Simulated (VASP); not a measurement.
# GaN (F-43m) in VASP: single point with r2SCAN

Aim: the single point of GaN with r2SCAN.

All numbers are computed with VASP 6.6.1; they aren't measurements. Logs are shortened: lines on timing, memory, paths and dates and some standing lists are left out, and cuts for length are marked.

**1. The cell of the first run**

The structure is cubic, space group F-43m (No. 216). Conventional cell: a = 4.498 Å, b = 4.498 Å, c = 4.498 Å, α = 90.00°, β = 90.00°, γ = 90.00°. Ga (site symmetry -43m) has 4 N at 1.95 Å within 2.6 Å. N (site symmetry -43m) has 4 Ga at 1.95 Å within 2.6 Å.

**2. Single point, r2SCAN**

POSCAR reads:

```
GaN
1.0
    0.0000000000      2.2490575020      2.2490575020
    2.2490575020      0.0000000000      2.2490575020
    2.2490575020      2.2490575020      0.0000000000
Ga N
1 1
Direct
    0.0000000000      0.0000000000      0.0000000000
    0.2500000000      0.2500000000      0.2500000000
```

INCAR.step1 reads:

```
ALGO     = Normal         # electronic algorithm
EDIFF    = 1E-5           # SCF threshold, eV
ENCUT    = 660            # plane-wave cutoff, eV
GGA      = PE             # functional
GGA_COMPAT= F            
ISMEAR   = 0              # smearing method
LASPH    = T              # aspherical terms in the spheres
LCHARG   = F              # write CHGCAR
LREAL    = F              # projectors in reciprocal space
LWAVE    = T              # write WAVECAR
NBANDS   = 16             # bands
NELM     = 120            # most SCF steps
PREC     = Accurate       # precision mode
SIGMA    = 0.02           # smearing width, eV
```

INCAR.step2 reads:

```
ALGO     = Normal         # electronic algorithm
EDIFF    = 1E-6           # SCF threshold, eV
ENCUT    = 660            # plane-wave cutoff, eV
GGA_COMPAT= F            
ISIF     = 2              # what is computed and relaxed
ISMEAR   = 0              # smearing method
ISTART   = 1            
LASPH    = T              # aspherical terms in the spheres
LCHARG   = T              # write CHGCAR
LELF     = T              # ELF
LMIXTAU  = T            
LREAL    = F              # projectors in reciprocal space
LVHAR    = T            
LWAVE    = F              # write WAVECAR
METAGGA  = R2SCAN         # meta-GGA
NBANDS   = 16             # bands
NELM     = 120            # most SCF steps
PREC     = Accurate       # precision mode
SIGMA    = 0.02           # smearing width, eV
```

KPOINTS reads:

```
k-points
0
Gamma
  10 10 10
```

Potentials or basis: VASP PAW PBE potentials, release 64 (Ga_d, N).

Launch:

```
$ cat potpaw_PBE.64/Ga_d/POTCAR potpaw_PBE.64/N/POTCAR > POTCAR
$ cp INCAR.step1 INCAR
$ mpirun -np 1 vasp_std > vasp.out
$ cp INCAR.step2 INCAR
$ mpirun -np 1 vasp_std > vasp.out
```

OUTCAR:

```text
EDIFF = 1E-6
   ENCUT = 660
   ISIF = 2
   ISMEAR = 0
   ISTART = 1
   LASPH = T
   LREAL = F
   METAGGA = R2SCAN
   NELM = 120
   PREC = Accurate

 ion  position               nearest neighbor table
   1  0.000  0.000  0.000-   2 1.95   2 1.95   2 1.95   2 1.95
   2  0.250  0.250  0.250-   1 1.95   1 1.95   1 1.95   1 1.95

  LATTYP: Found a face centered cubic cell.
 ALAT       =     4.4981150040

  Lattice vectors:

 A1 = (   0.0000000000,   2.2490575020,   2.2490575020)
 A2 = (   2.2490575020,   0.0000000000,   2.2490575020)
 A3 = (   2.2490575020,   2.2490575020,   0.0000000000)

Analysis of symmetry for initial positions (statically):
=====================================================================
 Subroutine PRICEL returns:
 Original cell was already a primitive cell.

 Routine SETGRP: Setting up the symmetry group for a
 face centered cubic supercell.

 Subroutine GETGRP returns: Found 24 space group operations
 (whereof 24 operations were pure point group operations)
 out of a pool of 48 trial point group operations.

The static configuration has the point symmetry T_d .

Analysis of symmetry for dynamics (positions and initial velocities):
=====================================================================
 Subroutine PRICEL returns:
 Original cell was already a primitive cell.

 Routine SETGRP: Setting up the symmetry group for a
 face centered cubic supercell.

 Subroutine GETGRP returns: Found 24 space group operations
 (whereof 24 operations were pure point group operations)
 out of a pool of 48 trial point group operations.

The dynamic configuration has the point symmetry T_d .

 Subroutine INISYM returns: Found 24 space group operations
 (whereof 24 operations are pure point group operations),
 and found     1 'primitive' translations

----------------------------------------------------------------------------------------

                                     Primitive cell

  volume of cell :      22.7526

  direct lattice vectors                    reciprocal lattice vectors
     0.000000000  2.249057502  2.249057502    -0.222315347  0.222315347  0.222315347
     2.249057502  0.000000000  2.249057502     0.222315347 -0.222315347  0.222315347
     2.249057502  2.249057502  0.000000000     0.222315347  0.222315347 -0.222315347

  length of vectors
     3.180647622  3.180647622  3.180647622     0.385061477  0.385061477  0.385061477

  position of ions in fractional coordinates (direct lattice)
     0.000000000  0.000000000  0.000000000
     0.250000000  0.250000000  0.250000000

  ion indices of the primitive-cell ions
   primitive index   ion index
                 1           1
                 2           2

----------------------------------------------------------------------------------------

 KPOINTS: k-points

Automatic generation of k-mesh.
 Grid dimensions read from file:
 generate k-points for:   10   10   10

 Generating k-lattice:

  Cartesian coordinates                     Fractional coordinates (reciprocal lattice)
    -0.022231535  0.022231535  0.022231535     0.100000000  0.000000000  0.000000000
     0.022231535 -0.022231535  0.022231535     0.000000000  0.100000000  0.000000000
     0.022231535  0.022231535 -0.022231535     0.000000000  0.000000000  0.100000000

  Length of vectors
     0.038506148  0.038506148  0.038506148

  Shift w.r.t. Gamma in fractional coordinates (k-lattice)
     0.000000000  0.000000000  0.000000000

 Subroutine IBZKPT returns following result:
 ===========================================

 Found     47 irreducible k-points:

 Following reciprocal coordinates:
            Coordinates               Weight
  0.000000  0.000000  0.000000      1.000000
  0.100000  0.000000  0.000000      8.000000
  0.200000  0.000000  0.000000      8.000000
  0.300000  0.000000  0.000000      8.000000
  0.400000  0.000000  0.000000      8.000000
  0.500000  0.000000  0.000000      4.000000
[... 16 lines left out ...]
  0.300000  0.300000  0.000000      6.000000
  0.400000  0.300000  0.000000     24.000000
 [... further k-points ...]
   k-points           NKPTS =     47   k-points in BZ     NKDIM =     47   number of bands    NBANDS=     16
   number of dos      NEDOS =    301   number of ions     NIONS =      2
   total plane-waves  NPLWV =  21952
   dimension x,y,z NGX =    28 NGY =   28 NGZ =   28
   dimension x,y,z NGXF=    56 NGYF=   56 NGZF=   56
   ions per type =               1   1
   NGX,Y,Z   is equivalent  to a cutoff of  14.64, 14.64, 14.64 a.u.
   NGXF,Y,Z  is equivalent  to a cutoff of  29.27, 29.27, 29.27 a.u.
 SYSTEM =  unknown system
   PREC   = accura    normal or accurate (medium, high low for compatibility)
   ISTART =      1    job   : 0-new  1-cont  2-samecut
   ICHARG =      0    charge: 1-file 2-atom 10-const
   ISPIN  =      1    spin polarized calculation?
   LNONCOLLINEAR =      F non collinear calculations
   LSORBIT =      F    spin-orbit coupling
   LASPH  =      T    aspherical Exc in radial PAW
   ENCUT  =  660.0 eV  48.51 Ry    6.96 a.u.   6.66  6.66  6.66*2*pi/ulx,y,z
   NELM   =    120;   NELMIN=  2; NELMDL=  0     # of ELM steps
   EDIFF  = 0.1E-05   stopping-criterion for ELM
   LREAL  =      F    real-space projection
   EDIFFG = 0.1E-04   stopping-criterion for IOM
   NSW    =      0    number of steps for IOM
   IBRION =     -1    ionic relax: 0-MD 1-quasi-New 2-CG
   NFREE  =      0    steps in history (QN), initial steepest desc. (CG)
   ISIF   =      2    stress and relaxation
   ISYM   =      2    0-nonsym 1-usesym 2-fastsym
   POTIM  = 0.5000    time-step for ionic-motion
   TEBEG  =    0.0;   TEEND  =   0.0 temperature during run
   PSTRESS=    0.0 pullay stress
   NELECT =      18.0000    total number of electrons
   NUPDOWN=      -1.0000    fix difference up-down
   EMIN   =  10.00;   EMAX   =-10.00  energy-range for DOS
   EFERMI =   0.00;   METHOD = LEGACY
   ISMEAR =     0;   SIGMA  =   0.02  broadening in eV -4-tet -1-fermi 0-gaus
   EFERMI_NEDOS =   21; number of points for ismear=-14 and -15
   IALGO  =     38    algorithm
   IMIX   =      4    mixing-type and parameters
     AMIX     =   0.40;   BMIX     =  1.00
     AMIX_MAG =   1.60;   BMIX_MAG =  1.00
  volume/ion in A,a.u.               =      11.38        76.77
  Fermi-wavevector in a.u.,A,eV,Ry     =   1.514102  2.861238 31.191419  2.292505
  Thomas-Fermi vector in A             =   2.623804
   LORBIT       =      0    0 simple, 1 ext, 2 COOP (PROOUT), +10 PAW based schemes
   METAGGA = R2SCAN    functional components
   LHFCALC =     F    Hartree Fock is set to
   AEXX    =    0.0000 exact exchange contribution
   IVDW    =     0    specifies the selected vdW correction
   LEPSILON=     F    determine dielectric tensor
   LRPA    =     F    only Hartree local field effects (RPA)
 non-spin polarized calculation
 Gauss-broadening in eV      SIGMA  =   0.02
  energy-cutoff  :      660.00
  volume of cell :       22.75
 maximum number of plane-waves:       895
   NGX = 13   NGY = 13   NGZ = 13

 number of electron      18.0000005 magnetization

 Free energy of the ion-electron system (eV)
  ---------------------------------------------------
  ext. energy  EPLUGINS =         0.00000000
  ---------------------------------------------------
  free energy    TOTEN  =       -21.89751878 eV

  energy without entropy =      -21.89751878  energy(sigma->0) =      -21.89751878

 E-fermi :   5.2485     XC(G=0): -12.6689

 val. band max:        5.0800791074   @ k =   0.0000   0.0000   0.0000
 cond. band min:       7.2392367085   @ k =   0.0000   0.0000   0.0000
 fundamental gap:      2.1591576011
 Fermi energy:         5.2485208244

 k-point     1 :       0.0000    0.0000    0.0000
  band No.  band energies     occupation
      1     -11.7015      2.00000
      2      -8.7563      2.00000
      3      -8.7563      2.00000
      4      -8.7563      2.00000
      5      -8.3991      2.00000
      6      -8.3991      2.00000
[... 8 lines left out ...]
     15      24.8533      0.00000
     16      24.8533      0.00000

 k-point     2 :       0.1000    0.0000    0.0000
  band No.  band energies     occupation
      1     -11.5896      2.00000
      2      -8.7418      2.00000
      3      -8.7418      2.00000
      4      -8.7161      2.00000
      5      -8.4003      2.00000
      6      -8.4003      2.00000
[... 8 lines left out ...]
     15      23.4315      0.00000
     16      23.5443      0.00000

 k-point     3 :       0.2000    0.0000    0.0000
  band No.  band energies     occupation
      1     -11.3031      2.00000
      2      -8.7079      2.00000
      3      -8.7079      2.00000
      4      -8.5549      2.00000
      5      -8.3991      2.00000
      6      -8.3991      2.00000
[... 8 lines left out ...]
     15      22.6413      0.00000
     16      22.6413      0.00000

 k-point     4 :       0.3000    0.0000    0.0000
  band No.  band energies     occupation
      1     -10.9814      2.00000
      2      -8.6764      2.00000
      3      -8.6764      2.00000
      4      -8.3860      2.00000
      5      -8.3860      2.00000
      6      -8.1780      2.00000
[... 8 lines left out ...]
     15      23.1998      0.00000
     16      23.1998      0.00000
[... 324 lines left out ...]
 k-point    22 :      -0.2000    0.2000    0.0000
  band No.  band energies     occupation
      1     -10.8818      2.00000
      2      -8.6556      2.00000
      3      -8.6456      2.00000
      4      -8.4214      2.00000
      5      -8.4156      2.00000
      6      -8.0076      2.00000
[... 8 lines left out ...]
     15      23.4698      0.00000
     16      26.7137      0.00000

 k-point    23 :       0.3000    0.3000    0.0000
  band No.  band energies     occupation
      1     -10.7844      2.00000
      2      -8.5817      2.00000
      3      -8.5547      2.00000
      4      -8.5547      2.00000
      5      -8.3464      2.00000
      6      -8.0011      2.00000
[... 8 lines left out ...]
     15      27.9583      0.00000
     16      28.6940      0.00000

 k-point    24 :       0.4000    0.3000    0.0000
  band No.  band energies     occupation
      1     -10.6387      2.00000
      2      -8.6011      2.00000
      3      -8.5169      2.00000
      4      -8.5137      2.00000
      5      -8.3364      2.00000
      6      -7.5802      2.00000
[... 8 lines left out ...]
     15      28.4539      0.00000
     16      28.5378      0.00000

 [... further k-points ...]

------------------------ aborting loop because EDIFF is reached ----------------------------------------

  FORCE on cell =-STRESS in cart. coord.  units (eV):
  Direction    XX          YY          ZZ          XY          YZ          ZX
  --------------------------------------------------------------------------------------
  -------------------------------------------------------------------------------------
  Total        0.1739886      0.1739886      0.1739886      0.0000000      0.0000000      0.0000000
  in kB       12.2517941     12.2517941     12.2517941      0.0000000      0.0000000      0.0000000
  external PRESSURE =      12.2517941 kB  Pullay stress =       0.0000000 kB

 VOLUME and BASIS-vectors are now :
 -----------------------------------------------------------------------------
  energy-cutoff  :      660.00
  volume of cell :       22.75
      direct lattice vectors                 reciprocal lattice vectors
     0.000000000  2.249057502  2.249057502    -0.222315347  0.222315347  0.222315347
     2.249057502  0.000000000  2.249057502     0.222315347 -0.222315347  0.222315347
     2.249057502  2.249057502  0.000000000     0.222315347  0.222315347 -0.222315347

 POSITION                                       TOTAL-FORCE (eV/Angst)
 -----------------------------------------------------------------------------------
      0.00000      0.00000      0.00000        -0.000000     -0.000000     -0.000000
      1.12453      1.12453      1.12453         0.000000      0.000000      0.000000
 -----------------------------------------------------------------------------------
    total drift:                               -0.000002     -0.000002     -0.000001

  FREE ENERGIE OF THE ION-ELECTRON SYSTEM (eV)
  ---------------------------------------------------
  free  energy   TOTEN  =       -21.8975187832 eV

  energy  without entropy=      -21.8975187832  energy(sigma->0) =      -21.89751878
```

Wall time 1.8 min (1 thread of Intel Xeon 8481C, shared host); peak memory 0.18 GiB.

What came out:

| Item | Value |
| --- | --- |
| Free energy | -21.8975 eV |
| Pressure | 1.2 GPa |
| Band gap on the k mesh | 2.16 eV |

Caveat: the PAW data sets were made with another functional, which shifts forces and pressure a little.
